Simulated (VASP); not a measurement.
MoS2, 3 atoms in the cell. Symmetry: Cm, No. 8, monoclinic system. Conventional cell: a = 5.500 Å, b = 3.302 Å, c = 6.460 Å, α = 90.00°, β = 106.49°, γ = 90.00°. Mo (site symmetry m) has 6 S at 2.40 to 2.43 Å and 6 Mo at 3.21 to 3.30 Å within 3.4 Å. Within 3.4 Å of S (site symmetry m) lie 3 Mo at 2.40 to 2.43 Å and 7 S at 3.07 to 3.30 Å. S (site symmetry m) has 3 Mo at 2.40 to 2.43 Å and 7 S at 3.07 to 3.30 Å within 3.4 Å.  This cell differs from its parent crystal: uniaxial x strain +4.0%.

| Quantity | Value |
| --- | --- |
| Program | VASP 6.6.1 |
| Task | single point |
| Functional | PBE |
| Potentials or basis | VASP PAW PBE potentials, release 64 (Mo_sv, S) |
| Cutoff | 520 eV |
| k mesh | 10 × 10 × 10 |
| Occupations | fermi-dirac, width 0.02 eV |
| Spin | no spin polarisation |
| Dipole correction | no |
| Further INCAR settings | ALGO = Normal; EDIFF = 1e-06; NBANDS = 20 |

Potentials or basis: VASP PAW PBE potentials, release 64 (Mo_sv, S).

Launch:

```sh
$ cat potpaw_PBE.64/Mo_sv/POTCAR potpaw_PBE.64/S/POTCAR > POTCAR
$ mpirun -np 1 vasp_std > vasp.out
```

Hardware: 1 thread of Oxide Virtual Turin-like Processor, on a shared host.

**Question.** How long does it take, and how much memory?

**Answer.** It took 13 min on 1 thread of Oxide Virtual Turin-like Processor, with other jobs on the host, peak memory 0.48 GiB. Counts: scf iterations 14, k points 282.
